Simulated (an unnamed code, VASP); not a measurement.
Two plane-wave programs on MgC

Contents of INCAR:

```
ALGO = Normal
EDIFF = 1E-6
EDIFFG = -0.01
ENCUT = 600
GGA = PE
IBRION = 2
ISIF = 3
ISMEAR = 0
LASPH = True
LCHARG = False
LREAL = False
LWAVE = False
NELM = 80
NSW = 100
PREC = Accurate
SIGMA = 0.1
```

File KPOINTS:

```
k-points
0
Gamma
  14 18 8
```

File POSCAR:

```
MgC
1.0
    3.4967814579      0.0000000000      0.0000000000
    0.0000000000      2.6184172815      0.0000000000
   -1.1072884609      0.0000000000      5.6085771753
Mg C
2 2
Direct
    0.1257495862      0.7500000000      0.2712906835
    0.8742504138      0.2500000000      0.7287093165
    0.5545804953      0.7500000000      0.9540467269
    0.4454195047      0.2500000000      0.0459532731
```

Input for the unnamed code:

```yaml
crystal:
  lattice:
    - [3.4967814579, 0.0, 0.0]
    - [0.0, 2.6184172815, 0.0]
    - [-1.1072884609, 0.0, 5.6085771753]
  atoms:
    - { symbol: Mg, position: [0.1257495862, 0.75, 0.2712906835] }
    - { symbol: Mg, position: [0.8742504138, 0.25, 0.7287093165] }
    - { symbol: C, position: [0.5545804953, 0.75, 0.9540467269] }
    - { symbol: C, position: [0.4454195047, 0.25, 0.0459532731] }
basis:
  ecutwfc: 420
kpoints:
  mp_grid: { grid: [14, 18, 8] }
hamiltonian:
  xc: pbe
scf:
  occupations: { method: gaussian, width: 0.1 }
output:
  forces: true
  stress: true
  eigenvalues: true
relax:
  adjacent_minimum: "off"
  f_tol: 0.01
  max_steps: 80
  cell: { stress_tol: 0.05 }
```

Change from the starting cell: the structure that the rattled CrB type (Cmcm, No. 63) fell into.

Alike in both runs: task relaxation of cell and atoms; functional PBE; k mesh 14 × 18 × 8; occupations gaussian, width 0.1 eV; no spin polarisation.

|  | VASP | unnamed code |
| --- | --- | --- |
| version | VASP 6.6.1 | unnamed code |
| potentials or method | VASP PAW PBE potentials, release 64 (Mg, C) | scalar-relativistic, plane waves, PAW |
| plane-wave cutoff (eV) | 600 | 420 |
| valence electrons in the cell | 12 | 28 |

```tsv
	VASP	unnamed code	unnamed code less VASP
gap on the k mesh at the Fermi level, each at its own relaxed structure (eV)	none	none	-
relaxed volume (Å³/atom)	12.99	13.06	+0.075
relaxed length of the cell vector where the two differ most in proportion (Å)	3.600	3.621	+0.0208
```

A gap of «none» marks a metal or a gap that the smearing closes. VASP's potentials hold 12 valence electrons a cell and the unnamed code's 28, so a difference there can come from the potentials and not from the codes.

Run times:

- unnamed code: 284 s of wall time on 1 thread of an Arm Neoverse V2, started by `dft run input.yaml --threads 1 --pin off --max-ram 2560MiB --backend cpu --events-out ev --progress --plain --runs-dir out`.

Each time is that of a single run on a host shared with other jobs, which can slow it. The unnamed code's time covers its whole relaxation, of 14 steps. The unnamed code was a development build. These times show the scale of the cost.
